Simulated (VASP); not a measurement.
Set up this calculation in VASP 6.6.1, as the native input.

```
Task                   : electric field gradients
Functional             : PBEsol
Potentials or basis    : VASP PAW PBE potentials, release 64 (Mg)
Cutoff                 : 520 eV
k mesh                 : 4 × 4 × 3
Occupations            : fermi-dirac, width 0.05 eV
Spin                   : no spin polarisation
Dipole correction      : no
Further INCAR settings : ALGO = Normal; EDIFF = 1e-08; NBANDS = 9
```

The structure of Mg lies in POSCAR:

```
Mg
1.0
    3.2093000000      0.0000000000      0.0000000000
   -1.6046500000      2.7793353284      0.0000000000
    0.0000000000      0.0000000000      5.2103000000
Mg
2
Direct
    0.3333333333      0.6666666667      0.2500000000
    0.6666666667      0.3333333333      0.7500000000
```

These files were run (other wordings do the same):

INCAR

```
SYSTEM = Mg
  PREC = Accurate
  ENCUT = 520
  EDIFF = 1E-8
  ISMEAR = -1
  SIGMA = 0.05
  LREAL = .FALSE.
  LASPH = .TRUE.
  NELM = 120
  ALGO = Normal
  ISIF = 2
  LWAVE = .FALSE.
  LCHARG = .FALSE.
  GGA = PS
  LEFG = .TRUE.
  NBANDS = 9
  GGA_COMPAT = .FALSE.
```

KPOINTS

```
Automatic mesh
0
G
  4 4 3
  0 0 0
```

Potentials or basis: VASP PAW PBE potentials, release 64 (Mg).

Run with:

```console
$ cat potpaw_PBE.64/Mg/POTCAR > POTCAR
$ mpirun -np 1 vasp_std > vasp.out
```

Results of the run:

```yaml
Pressure: -1.2 GPa
Band_gap_on_the_k_mesh: zero (bands 2 and 3 overlap by 2.23 eV)
Largest_electric_field_gradient_by_atom: Mg -5.4 V/Å²
```

Caveat: the k points lie up to 0.57 Å⁻¹ apart, too coarse for converged energies and pressures of a metal; without QUAD_EFG the Cq values of the log hold for a quadrupole moment of 1 mb, not for the nuclei; the PAW data sets were made with another functional, which shifts forces and pressure a little.

It took 6.9 s on 1 thread of Intel Xeon 8481C, on a shared host, peak memory 0.15 GiB.
